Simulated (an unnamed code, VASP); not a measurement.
## One calculation of Sc3Be, two programs

INCAR

```
SYSTEM = Sc3Be
  PREC = Accurate
  ENCUT = 600
  EDIFF = 1E-6
  ISMEAR = 0
  SIGMA = 0.1
  LREAL = .FALSE.
  LASPH = .TRUE.
  NELM = 100
  ALGO = Normal
  ISIF = 3
  LWAVE = .FALSE.
  LCHARG = .FALSE.
  GGA = PE
  IBRION = 2
  NSW = 90
  EDIFFG = -0.04
```

File KPOINTS:

```
Automatic mesh
0
G
  4 4 4
  0 0 0
```

The input POSCAR:

```
Sc3Be
1.0
    4.0004567690      0.0000000000      0.0000000000
    0.0000000000      4.0004567690      0.0000000000
    0.0000000000      0.0000000000      4.0004567690
Sc Be
3 1
Direct
    0.0000000000      0.5000000000      0.5000000000
    0.5000000000      0.0000000000      0.5000000000
    0.5000000000      0.5000000000      0.0000000000
    0.0000000000      0.0000000000      0.0000000000
```

Input for the unnamed code:

```yaml
crystal:
  lattice:
    - [4.000456769, 0.0, 0.0]
    - [0.0, 4.000456769, 0.0]
    - [0.0, 0.0, 4.000456769]
  atoms:
    - { symbol: Sc, position: [0.0, 0.5, 0.5] }
    - { symbol: Sc, position: [0.5, 0.0, 0.5] }
    - { symbol: Sc, position: [0.5, 0.5, 0.0] }
    - { symbol: Be, position: [0.0, 0.0, 0.0] }
basis:
  ecutwfc: 420
kpoints:
  mp_grid: { grid: [4, 4, 4] }
hamiltonian:
  xc: pbe
scf:
  occupations: { method: gaussian, width: 0.1 }
  lower_state_search: "off"
output:
  forces: true
  stress: true
  eigenvalues: true
relax:
  adjacent_minimum: "off"
  f_tol: 0.04
  max_steps: 70
  cell: { stress_tol: 0.4 }
```

Alike in both runs: task relaxation of cell and atoms; functional PBE; k mesh 4 × 4 × 4; occupations gaussian, width 0.1 eV; no spin polarisation.

|  | VASP | unnamed code |
| --- | --- | --- |
| version | VASP 6.6.1 | unnamed code |
| potentials or method | VASP PAW PBE potentials, release 64 (Sc_sv, Be), cutoff 600 eV | scalar-relativistic, plane waves, PAW |
| valence electrons in the cell | 35 | 35 |

The unnamed code gave:

* gap on the k mesh at the Fermi level, each at its own relaxed structure (eV): none
* relaxed volume (Å³/atom): 20.03
* relaxed cell length with the largest relative difference (Å): 4.311

Q: What did VASP give for the same quantities?

A: gap on the k mesh at the Fermi level, each at its own relaxed structure (eV): none; relaxed volume (Å³/atom): 20.05; relaxed cell length with the largest relative difference (Å): 4.312.

A gap of «none» marks a metal or a gap that the smearing closes.

The k mesh is coarse, so the values compare programs but aren't converged. Noted on VASP's run: the volume moved by over 15 %.

How long it took:

- unnamed code: 5.2 s of wall time on 1 thread of an Intel Xeon 6975P-C (Granite Rapids), started by `dft run input.yaml --threads 1 --pin off --max-ram 2560MiB --backend cpu --events-out ev --progress --plain --runs-dir out`.

Each run was timed once on a shared host, so it is rough. The unnamed code's time covers its whole relaxation, of 5 steps. The unnamed code was a development build. These times show the scale of the cost.
